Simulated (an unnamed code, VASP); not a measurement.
# Two plane-wave programs on Li7Sb

Contents of INCAR:

```
SYSTEM = Li7Sb
PREC     = Accurate       ! precision mode
ENCUT    = 600            ! plane-wave cutoff, eV
EDIFF    = 1E-7           ! SCF threshold, eV
ISMEAR   = 0              ! smearing method
SIGMA    = 0.1            ! smearing width, eV
LREAL    = .False.        ! projectors in reciprocal space
LASPH    = .True.         ! aspherical terms in the spheres
NELM     = 60             ! most SCF steps
ALGO     = Normal         ! electronic algorithm
ISIF     = 3              ! what is computed and relaxed
LWAVE    = .False.        ! write WAVECAR
LCHARG   = .False.        ! write CHGCAR
GGA      = PE             ! functional
IBRION   = 2              ! ionic algorithm
NSW      = 90             ! ionic steps
EDIFFG   = -0.04          ! ionic threshold
```

KPOINTS

```
Automatic mesh
0
Gamma
  4 4 4
  0 0 0
```

POSCAR

```
Li7Sb
1.0
    0.0000000000      3.9732383400      3.9732383400
    3.9732383400      0.0000000000      3.9732383400
    3.9732383400      3.9732383400      0.0000000000
Li Sb
7 1
Direct
    0.5606917300      0.9393082700      0.9393082700
    0.9393082700      0.5606917300      0.5606917300
    0.9393082700      0.5606917300      0.9393082700
    0.5606917300      0.9393082700      0.5606917300
    0.9393082700      0.9393082700      0.5606917300
    0.5606917300      0.5606917300      0.9393082700
    0.5000000000      0.5000000000      0.5000000000
    0.0000000000      0.0000000000      0.0000000000
```

Input for the unnamed code:

```yaml
crystal:
  lattice:
    - [0.0, 3.97323834, 3.97323834]
    - [3.97323834, 0.0, 3.97323834]
    - [3.97323834, 3.97323834, 0.0]
  atoms:
    - { symbol: Li, position: [0.56069173, 0.93930827, 0.93930827] }
    - { symbol: Li, position: [0.93930827, 0.56069173, 0.56069173] }
    - { symbol: Li, position: [0.93930827, 0.56069173, 0.93930827] }
    - { symbol: Li, position: [0.56069173, 0.93930827, 0.56069173] }
    - { symbol: Li, position: [0.93930827, 0.93930827, 0.56069173] }
    - { symbol: Li, position: [0.56069173, 0.56069173, 0.93930827] }
    - { symbol: Li, position: [0.5, 0.5, 0.5] }
    - { symbol: Sb, position: [0.0, 0.0, 0.0] }
basis:
  ecutwfc: 420
kpoints:
  mp_grid: { grid: [4, 4, 4] }
hamiltonian:
  xc: pbe
scf:
  occupations: { method: gaussian, width: 0.1 }
  lower_state_search: "off"
output:
  forces: true
  stress: true
  eigenvalues: true
relax:
  adjacent_minimum: "off"
  f_tol: 0.04
  max_steps: 70
  cell: { stress_tol: 0.4 }
```

Alike in both runs: task relaxation of cell and atoms; functional PBE; k mesh 4 × 4 × 4; occupations gaussian, width 0.1 eV; no spin polarisation.

```csv
,VASP,unnamed code
version,VASP 6.6.1,unnamed code
potentials or method,"VASP PAW PBE potentials, release 64 (Li_sv, Sb), cutoff 600 eV","scalar-relativistic, plane waves, PAW"
valence electrons in the cell,26,36
```

VASP gave:

* gap on the k mesh at the Fermi level, each at its own relaxed structure (eV): none
* relaxed volume (Å³/atom): 18.86
* relaxed length of the cell vector where the two differ most in proportion (Å): 5.976

Estimate the unnamed code's values.

gap on the k mesh at the Fermi level, each at its own relaxed structure (eV): none; relaxed volume (Å³/atom): 18.97; relaxed length of the cell vector where the two differ most in proportion (Å): 5.987.

A gap of «none» marks a metal or a gap that the smearing closes. VASP's potentials hold 26 valence electrons a cell and the unnamed code's 36, so a difference there can come from the potentials and not from the codes.

Neither program's run includes spin-orbit coupling. Noted on VASP's run: the cutoff is under 1.25 times that of the potentials, so the pressure is a little rough; the volume moved by over 15 %.

Cost of the runs:

- unnamed code: 21 s of wall time on 1 thread of an Intel Xeon Platinum 8259CL (Skylake/Cascade Lake), started by `dft run input.yaml --threads 1 --pin off --max-ram 2560MiB --backend cpu --events-out ev --progress --plain --runs-dir out`.

Each run was timed once on a shared host, so it is rough. The unnamed code's time covers its whole relaxation, of 6 steps. The unnamed code was a development build. These times show the scale of the cost.
